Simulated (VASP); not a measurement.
# CO2 (P4_2/mnm) in VASP: single point with LDA

Aim: the single point of CO2 with LDA.

Program: VASP 6.6.1. These are calculated values, not measurements. Logs are shortened: lines on timing, memory, paths and dates and some standing lists are left out, and cuts for length are marked.

### 1 The cell of the first run

Symmetry: P4_2/mnm, No. 136, tetragonal system. Conventional cell: a = 4.227 Å, b = 4.227 Å, c = 4.688 Å, α = 90.00°, β = 90.00°, γ = 90.00°. Within 1.6 Å of C (site symmetry mmm) lie 2 O at 1.17 Å. Within 1.6 Å of O (site symmetry m2m) lie 1 C at 1.17 Å.

### 2 Single point, LDA

INCAR

```
SYSTEM = CO2
ALGO = Normal ; EDIFF = 1E-6
ENCUT = 600 ; GGA_COMPAT = .False.
ISIF = 2 ; ISMEAR = 0
LASPH = .True. ; LCHARG = .False.
LREAL = .False. ; LWAVE = .False.
NBANDS = 25 ; NELM = 120
PREC = Accurate ; SIGMA = 0.1
```

KPOINTS

```
k-points
0
Gamma
  4 4 4
  0 0 0
```

POSCAR

```
CO2
1.0
    4.2272127900      0.0000000000      0.0000000000
    0.0000000000      4.2272127900      0.0000000000
    0.0000000000      0.0000000000      4.6877715900
C O
2 4
Direct
    0.5000000000      0.5000000000      0.5000000000
    0.0000000000      0.0000000000      0.0000000000
    0.3048268600      0.6951731400      0.5000000000
    0.6951731400      0.3048268600      0.5000000000
    0.1951731400      0.1951731400      0.0000000000
    0.8048268600      0.8048268600      0.0000000000
```

Potentials or basis: VASP PAW LDA potentials, release 64 (C, O).

The run is started by

```bash
$ cat potpaw_LDA.64/C/POTCAR potpaw_LDA.64/O/POTCAR > POTCAR
$ mpirun -np 1 vasp_std > vasp.out
```

OUTCAR:

```text
SYSTEM = CO2
   EDIFF = 1E-6
   ENCUT = 600
   ISIF = 2
   ISMEAR = 0
   LASPH = .True.
   LREAL = .False.
   NELM = 120
   PREC = Accurate

 ion  position               nearest neighbor table
   1  0.500  0.500  0.500-   3 1.17   4 1.17
   2  0.000  0.000  0.000-   5 1.17   6 1.17
   3  0.305  0.695  0.500-   1 1.17
   4  0.695  0.305  0.500-   1 1.17
   5  0.195  0.195  0.000-   2 1.17
   6  0.805  0.805  0.000-   2 1.17

  LATTYP: Found a simple tetragonal cell.
 ALAT       =     4.2272127900
 C/A-ratio  =     1.1089509383

  Lattice vectors:

 A1 = (   4.2272127900,   0.0000000000,   0.0000000000)
 A2 = (   0.0000000000,   4.2272127900,   0.0000000000)
 A3 = (   0.0000000000,   0.0000000000,   4.6877715900)

Analysis of symmetry for initial positions (statically):
=====================================================================
 Subroutine PRICEL returns:
 Original cell was already a primitive cell.

 Routine SETGRP: Setting up the symmetry group for a
 simple tetragonal supercell.

 Subroutine GETGRP returns: Found 16 space group operations
 (whereof  8 operations were pure point group operations)
 out of a pool of 16 trial point group operations.

The static configuration has the point symmetry D_2h.
 The point group associated with its full space group is D_4h.

Analysis of symmetry for dynamics (positions and initial velocities):
=====================================================================
 Subroutine PRICEL returns:
 Original cell was already a primitive cell.

 Routine SETGRP: Setting up the symmetry group for a
 simple tetragonal supercell.

 Subroutine GETGRP returns: Found 16 space group operations
 (whereof  8 operations were pure point group operations)
 out of a pool of 16 trial point group operations.

The dynamic configuration has the point symmetry D_2h.
 The point group associated with its full space group is D_4h.

 Subroutine INISYM returns: Found 16 space group operations
 (whereof  8 operations are pure point group operations),
 and found     1 'primitive' translations

----------------------------------------------------------------------------------------

                                     Primitive cell

  volume of cell :      83.7673

  direct lattice vectors                    reciprocal lattice vectors
     4.227212790  0.000000000  0.000000000     0.236562494  0.000000000  0.000000000
     0.000000000  4.227212790  0.000000000     0.000000000  0.236562494  0.000000000
     0.000000000  0.000000000  4.687771590     0.000000000  0.000000000  0.213320974

  length of vectors
     4.227212790  4.227212790  4.687771590     0.236562494  0.236562494  0.213320974

  position of ions in fractional coordinates (direct lattice)
     0.500000000  0.500000000  0.500000000
     0.000000000  0.000000000  0.000000000
     0.304826860  0.695173140  0.500000000
     0.695173140  0.304826860  0.500000000
     0.195173140  0.195173140  0.000000000
     0.804826860  0.804826860  0.000000000

  ion indices of the primitive-cell ions
   primitive index   ion index
                 1           1
                 2           2
                 3           3
                 4           4
                 5           5
                 6           6

----------------------------------------------------------------------------------------

 KPOINTS: k-points

Automatic generation of k-mesh.
 Grid dimensions read from file:
 generate k-points for:    4    4    4

 Generating k-lattice:

  Cartesian coordinates                     Fractional coordinates (reciprocal lattice)
     0.059140623  0.000000000  0.000000000     0.250000000  0.000000000  0.000000000
     0.000000000  0.059140623  0.000000000     0.000000000  0.250000000  0.000000000
     0.000000000  0.000000000  0.053330243     0.000000000  0.000000000  0.250000000

  Length of vectors
     0.059140623  0.059140623  0.053330243

  Shift w.r.t. Gamma in fractional coordinates (k-lattice)
     0.000000000  0.000000000  0.000000000

 Subroutine IBZKPT returns following result:
 ===========================================

 Found     18 irreducible k-points:

 Following reciprocal coordinates:
            Coordinates               Weight
  0.000000  0.000000  0.000000      1.000000
  0.250000  0.000000  0.000000      4.000000
  0.500000  0.000000  0.000000      2.000000
  0.250000  0.250000  0.000000      4.000000
  0.500000  0.250000  0.000000      4.000000
  0.500000  0.500000  0.000000      1.000000
[... 10 lines left out ...]
  0.500000  0.250000  0.500000      4.000000
  0.500000  0.500000  0.500000      1.000000
   k-points           NKPTS =     18   k-points in BZ     NKDIM =     18   number of bands    NBANDS=     25
   number of dos      NEDOS =    301   number of ions     NIONS =      6
   total plane-waves  NPLWV =  51840
   dimension x,y,z NGX =    36 NGY =   36 NGZ =   40
   dimension x,y,z NGXF=    72 NGYF=   72 NGZF=   80
   ions per type =               2   4
   NGX,Y,Z   is equivalent  to a cutoff of  14.16, 14.16, 14.19 a.u.
   NGXF,Y,Z  is equivalent  to a cutoff of  28.32, 28.32, 28.37 a.u.
 SYSTEM =  CO2
   PREC   = accura    normal or accurate (medium, high low for compatibility)
   ISTART =      0    job   : 0-new  1-cont  2-samecut
   ICHARG =      2    charge: 1-file 2-atom 10-const
   ISPIN  =      1    spin polarized calculation?
   LNONCOLLINEAR =      F non collinear calculations
   LSORBIT =      F    spin-orbit coupling
   LASPH  =      T    aspherical Exc in radial PAW
   ENCUT  =  600.0 eV  44.10 Ry    6.64 a.u.   8.44  8.44  9.36*2*pi/ulx,y,z
   NELM   =    120;   NELMIN=  2; NELMDL= -5     # of ELM steps
   EDIFF  = 0.1E-05   stopping-criterion for ELM
   LREAL  =      F    real-space projection
   EDIFFG = 0.1E-04   stopping-criterion for IOM
   NSW    =      0    number of steps for IOM
   IBRION =     -1    ionic relax: 0-MD 1-quasi-New 2-CG
   NFREE  =      0    steps in history (QN), initial steepest desc. (CG)
   ISIF   =      2    stress and relaxation
   ISYM   =      2    0-nonsym 1-usesym 2-fastsym
   POTIM  = 0.5000    time-step for ionic-motion
   TEBEG  =    0.0;   TEEND  =   0.0 temperature during run
   PSTRESS=    0.0 pullay stress
   NELECT =      32.0000    total number of electrons
   NUPDOWN=      -1.0000    fix difference up-down
   EMIN   =  10.00;   EMAX   =-10.00  energy-range for DOS
   EFERMI =   0.00;   METHOD = LEGACY
   ISMEAR =     0;   SIGMA  =   0.10  broadening in eV -4-tet -1-fermi 0-gaus
   EFERMI_NEDOS =   21; number of points for ismear=-14 and -15
   IALGO  =     38    algorithm
   IMIX   =      4    mixing-type and parameters
     AMIX     =   0.40;   BMIX     =  1.00
     AMIX_MAG =   1.60;   BMIX_MAG =  1.00
  volume/ion in A,a.u.               =      13.96        94.21
  Fermi-wavevector in a.u.,A,eV,Ry     =   1.187864  2.244737 19.198094  1.411020
  Thomas-Fermi vector in A             =   2.324006
   LORBIT       =      0    0 simple, 1 ext, 2 COOP (PROOUT), +10 PAW based schemes
   GGA     = CA    functional components
   LHFCALC =     F    Hartree Fock is set to
   AEXX    =    0.0000 exact exchange contribution
   IVDW    =     0    specifies the selected vdW correction
   LEPSILON=     F    determine dielectric tensor
   LRPA    =     F    only Hartree local field effects (RPA)
 non-spin polarized calculation
 Gauss-broadening in eV      SIGMA  =   0.10
  energy-cutoff  :      600.00
  volume of cell :       83.77
 maximum number of plane-waves:      2815
 NGX is ok and might be reduce to    36

 number of electron      32.0000024 magnetization

 Free energy of the ion-electron system (eV)
  ---------------------------------------------------
  ext. energy  EPLUGINS =         0.00000000
  ---------------------------------------------------
  free energy    TOTEN  =       -49.76426372 eV

  energy without entropy =      -49.76426372  energy(sigma->0) =      -49.76426372

 E-fermi :  -2.8510     XC(G=0):  -8.7824

 val. band max:       -3.3751346028   @ k =   0.5000   0.5000   0.5000
 cond. band min:       2.8887460994   @ k =   0.0000   0.0000   0.0000
 fundamental gap:      6.2638807022
 Fermi energy:        -2.8509687622

 k-point     1 :       0.0000    0.0000    0.0000
  band No.  band energies     occupation
      1     -23.9746      2.00000
      2     -23.6626      2.00000
      3     -22.7897      2.00000
      4     -22.7897      2.00000
      5      -8.7725      2.00000
      6      -8.4314      2.00000
[... 17 lines left out ...]
     24      11.7014      0.00000
     25      11.9225      0.00000

 k-point     2 :       0.2500    0.0000    0.0000
  band No.  band energies     occupation
      1     -23.9136      2.00000
      2     -23.6879      2.00000
      3     -22.8094      2.00000
      4     -22.8042      2.00000
      5      -8.6680      2.00000
      6      -8.5237      2.00000
[... 17 lines left out ...]
     24      11.4716      0.00000
     25      11.5218      0.00000

 k-point     3 :       0.5000    0.0000    0.0000
  band No.  band energies     occupation
      1     -23.7828      2.00000
      2     -23.7828      2.00000
      3     -22.8241      2.00000
      4     -22.8241      2.00000
      5      -8.5653      2.00000
      6      -8.5653      2.00000
[... 384 lines left out ...]
 k-point    17 :       0.5000    0.2500    0.5000
  band No.  band energies     occupation
      1     -23.7534      2.00000
      2     -23.7534      2.00000
      3     -22.8485      2.00000
      4     -22.8485      2.00000
      5      -8.7875      2.00000
      6      -8.7875      2.00000
[... 17 lines left out ...]
     24       9.3342      0.00000
     25      10.9741      0.00000

 k-point    18 :       0.5000    0.5000    0.5000
  band No.  band energies     occupation
      1     -23.7329      2.00000
      2     -23.7329      2.00000
      3     -22.8659      2.00000
      4     -22.8659      2.00000
      5      -8.8691      2.00000
      6      -8.8691      2.00000
[... 17 lines left out ...]
     24       9.6872      0.00000
     25       9.6999      0.00000

------------------------ aborting loop because EDIFF is reached ----------------------------------------

  FORCE on cell =-STRESS in cart. coord.  units (eV):
  Direction    XX          YY          ZZ          XY          YZ          ZX
  --------------------------------------------------------------------------------------
  -------------------------------------------------------------------------------------
  Total       -0.4302077     -0.4302077     -1.0149768      0.0000000      0.0000000      0.0000000
  in kB       -8.2283746     -8.2283746    -19.4129723      0.0000000      0.0000000      0.0000000
  external PRESSURE =     -11.9565739 kB  Pullay stress =       0.0000000 kB

 VOLUME and BASIS-vectors are now :
 -----------------------------------------------------------------------------
  energy-cutoff  :      600.00
  volume of cell :       83.77
      direct lattice vectors                 reciprocal lattice vectors
     4.227212790  0.000000000  0.000000000     0.236562494  0.000000000  0.000000000
     0.000000000  4.227212790  0.000000000     0.000000000  0.236562494  0.000000000
     0.000000000  0.000000000  4.687771590     0.000000000  0.000000000  0.213320974

 POSITION                                       TOTAL-FORCE (eV/Angst)
 -----------------------------------------------------------------------------------
      2.11361      2.11361      2.34389        -0.000000      0.000000      0.000000
      0.00000      0.00000      0.00000        -0.000000      0.000000      0.000000
      1.28857      2.93864      2.34389        -0.111946      0.111946      0.000000
      2.93864      1.28857      2.34389         0.111946     -0.111946      0.000000
      0.82504      0.82504      0.00000         0.111946      0.111946      0.000000
      3.40217      3.40217      0.00000        -0.111946     -0.111946      0.000000
 -----------------------------------------------------------------------------------
    total drift:                                0.000000      0.000000     -0.000000

  FREE ENERGIE OF THE ION-ELECTRON SYSTEM (eV)
  ---------------------------------------------------
  free  energy   TOTEN  =       -49.7642637220 eV

  energy  without entropy=      -49.7642637220  energy(sigma->0) =      -49.76426372
```

Run time: 30 s. Hardware: 1 thread of Intel Xeon (Emerald Rapids), shared host; peak memory 0.19 GiB.

Results:

* Free energy: -49.7643 eV
* Pressure: -1.2 GPa
* Largest force: 0.158 eV/Å
* Band gap on the k mesh: 6.26 eV (least direct gap 6.75 eV)

Forces in eV/Å, atoms in the order of the input:
```
C    0.000  0.000  0.000
C    0.000  0.000  0.000
O   -0.112  0.112  0.000
O    0.112 -0.112  0.000
O    0.112  0.112  0.000
O   -0.112 -0.112  0.000
```

Stress tensor (GPa, compression positive):
```
-0.82  0.00  0.00
 0.00 -0.82  0.00
 0.00  0.00 -1.94
```

Levels at points of the mesh, in eV from the valence-band top:
| k point | band 14 | band 15 | band 16 | band 17 | band 18 | band 19 |
| --- | --- | --- | --- | --- | --- | --- |
| (0.00, 0.00, 0.00) | -0.57 | -0.49 | -0.49 | 6.26 | 7.34 | 7.78 |
| (0.50, 0.00, 0.00) | -0.55 | -0.50 | -0.50 | 7.96 | 7.96 | 8.07 |
| (0.50, 0.50, 0.00) | -0.69 | 0.00 | 0.00 | 8.11 | 8.11 | 8.22 |
| (0.00, 0.00, 0.50) | -1.03 | -0.49 | -0.49 | 7.67 | 7.67 | 7.92 |
| (0.50, 0.00, 0.50) | -0.93 | -0.27 | -0.27 | 7.83 | 7.83 | 8.34 |
| (0.50, 0.50, 0.50) | -0.53 | 0.00 | 0.00 | 7.53 | 7.53 | 8.23 |
